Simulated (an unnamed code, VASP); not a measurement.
## Two plane-wave programs on CoO

```
Co O
1.0
     1.59147    0.91883    2.54925
    -1.59147    0.91883    2.54925
     0.00000   -1.83767    2.54925
Co O
1 1
Cartesian
  0.0000 0.0000 7.6399
  0.0000 0.0000 5.7436
```

Alike in both runs: task single point; functional r2SCAN; k mesh 10 × 10 × 10; occupations fermi-dirac, width 0.05 eV; collinear spin.

|  | VASP | unnamed code |
| --- | --- | --- |
| version | VASP 6.6.1 | unnamed code |
| potentials or method | VASP PAW PBE potentials, release 64 (Co_sv, O) | unnamed-code PAW |
| plane-wave cutoff (eV) | 770 | 500 |
| valence electrons in the cell | 23 | 23 |

|  | VASP | unnamed code | unnamed code less VASP |
| --- | --- | --- | --- |
| gap on the k mesh at the Fermi level (eV) | none | none | - |
| pressure (GPa) | 6.9 | 7.2 | +0.31 |
| traceless stress, the component that is largest in VASP (GPa) | 4.76 | 4.82 | +0.062 |
| net moment per atom (μB) | 1.49 | 1.49 | 0.000 |
| size of the moment on the site where the two differ most (μB) | 2.52 | 2.39 | -0.130 |

VASP's potentials were made for PBE, not for r2SCAN. Site moments also hang on the region over which each program counts them. A gap of «none» marks a metal or a gap that the smearing closes.

Noted on the unnamed code's run: the magnetic or orbital state may not be the lowest.

How long it took:

|  | VASP | unnamed code |
| --- | --- | --- |
| wall time | not given | 23 s |
| run on | 1 core | 2 threads |
| processor | Intel Xeon Platinum 8488C (Sapphire Rapids) | Arm Neoverse V1 |
| launch command | `mpirun -np 1 vasp_std > vasp.out` | `dft run input.yaml --threads 2 --pin off --max-ram 5632MiB --backend cpu --events-out ev --progress --plain --runs-dir out` |

Each run was timed once on a shared host, so it is rough. A time includes anything else that the run computed. The unnamed code was a development build. These times show the scale of the cost.
